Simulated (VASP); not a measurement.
Set up this calculation in VASP 6.6.1, as the native input.

```
Task                   : relaxation of cell and atoms
Functional             : PBE
Potentials or basis    : VASP PAW PBE potentials, release 64 (Si, Sb, Au, N)
Cutoff                 : 600 eV
k mesh                 : 3 × 3 × 3
Occupations            : gaussian, width 0.15 eV
Spin                   : no spin polarisation
Dipole correction      : no
Further INCAR settings : ALGO = Normal; EDIFF = 1e-07; IBRION = 2; EDIFFG = -0.08; NSW = 36; ISIF = 3
```

The structure of SiSbAu2N3 lies in POSCAR:

```
SiSbAu2N3
1.0
    2.7296621200      1.5759711600      4.8458941500
   -2.7296621200      1.5759711600      4.8458941500
    0.0000000000     -3.1519423200      4.8458941500
Si Sb Au N
1 1 2 3
Direct
    0.5000000000      0.5000000000      0.5000000000
    0.0000000000      0.0000000000      0.0000000000
    0.8405400800      0.8405400800      0.8405400800
    0.1594599200      0.1594599200      0.1594599200
    0.8292124000      0.1707876000      0.5000000000
    0.5000000000      0.8292124000      0.1707876000
    0.1707876000      0.5000000000      0.8292124000
```

The cell was generated, and may not be a known phase.

These files were run (other wordings do the same):

INCAR

```
ALGO = Normal
EDIFF = 1E-7
EDIFFG = -0.08
ENCUT = 600
GGA = PE
GGA_COMPAT = F
IBRION = 2
ISIF = 3
ISMEAR = 0
LASPH = T
LCHARG = F
LREAL = F
LWAVE = F
NELM = 120
NELMIN = 4
NSW = 36
PREC = Accurate
SIGMA = 0.15
```

KPOINTS

```
k-points
0
Gamma
  3 3 3
```

Potentials or basis: VASP PAW PBE potentials, release 64 (Si, Sb, Au, N).

Run with:

```console
$ cat potpaw_PBE.64/Si/POTCAR potpaw_PBE.64/Sb/POTCAR potpaw_PBE.64/Au/POTCAR potpaw_PBE.64/N/POTCAR > POTCAR
$ mpirun -np 1 vasp_std > vasp.out
```

Results of the run:

| Property | Result |
| --- | --- |
| Relaxed volume | 23.01 Å³/atom |
| Relaxed cell | a = 6.352 Å, b = 6.352 Å, c = 6.352 Å, α = 55.21°, β = 55.21°, γ = 55.21° |
| Space group after relaxing (to 0.1 Å) | R32 (No. 155) |
| Energy gained by relaxing | 959.1 meV/atom |
| Ionic steps | 10 |
| Pressure after relaxing | -0.2 GPa |
| Largest force after relaxing | 0.053 eV/Å |
| Band gap on the k mesh | zero (bands 23 and 24 overlap by 0.37 eV) |

Caveat: the k points lie up to 0.43 Å⁻¹ apart in the final cell; the volume moved by over 15 % at a fixed basis, so the end points are rough; spin-orbit coupling is left out, which moves the levels of the heavy elements; the relaxation stopped at a loose force limit of 0.08 eV/Å, so its end isn't a converged minimum.

Wall time 8.2 min on 1 thread of Intel Xeon 8481C (shared host), peak memory 0.36 GiB.
